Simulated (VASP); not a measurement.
Crystal: Te3MoPt.

```xyz
5
Lattice="3.2182 1.8580 4.0108 -3.2182 1.8580 4.0108 0.0000 -3.7160 4.0108" Properties=species:S:1:pos:R:3 pbc="T T T"
Te    0.0000    1.8580    4.0108
Te   -1.6091   -0.9290    4.0108
Te    1.6091   -0.9290    4.0108
Mo    0.0000    0.0000    6.0163
Pt    0.0000    0.0000    0.0000
```

The cell was generated, and may not be a known phase.

```yaml
Program: VASP 6.6.1
Task: relaxation of cell and atoms
Functional: PBE
Potentials_or_basis: VASP PAW PBE potentials, release 64 (Te, Mo_sv, Pt)
Cutoff: 600 eV
k_mesh: 3 × 3 × 3
Occupations: gaussian, width 0.1 eV
Spin: no spin polarisation
```

At the start: pressure -3.1 GPa; volume 28.78 Å³/atom.

Task: How do energy, volume and symmetry change on relaxing?

Result: Over 6 steps the energy falls by 14.6 meV/atom and the volume is 27.38 Å³/atom (-4.8 %); space group R-3m (No. 166, to 0.1 Å) before and after.

Step by step:
```tsv
step	energy change (eV)	largest force (eV/Å)	pressure (GPa)	volume (Å³)
1	0.0000	0.0000	-3.13	143.89
2	-0.0342	0.0000	2.70	132.49
3	-0.0710	0.0000	0.01	137.05
4	-0.0710	0.0000	0.08	136.92
5	-0.0720	0.0000	0.08	136.92
6	-0.0732	0.0000	0.09	136.92
```

Final structure:
```
Te Mo Pt
1.0
     3.14907    1.81811    3.98570
    -3.14907    1.81811    3.98570
     0.00000   -3.63623    3.98570
Te Mo Pt
3 1 1
Direct
  0.50000 0.50000 0.00000
  0.00000 0.50000 0.50000
  0.50000 0.00000 0.50000
  0.50000 0.50000 0.50000
  0.00000 0.00000 0.00000
```

Caveat: the k points lie up to 0.42 Å⁻¹ apart in the final cell.

Cost: the PBE cell relaxation behind this (5 atoms in its input) took 2.2 min on one MPI rank of Intel Xeon Platinum 8488C (Sapphire Rapids). Launch command: `mpirun -np 1 vasp_std > vasp.out`. The host was shared, so the time is rough.
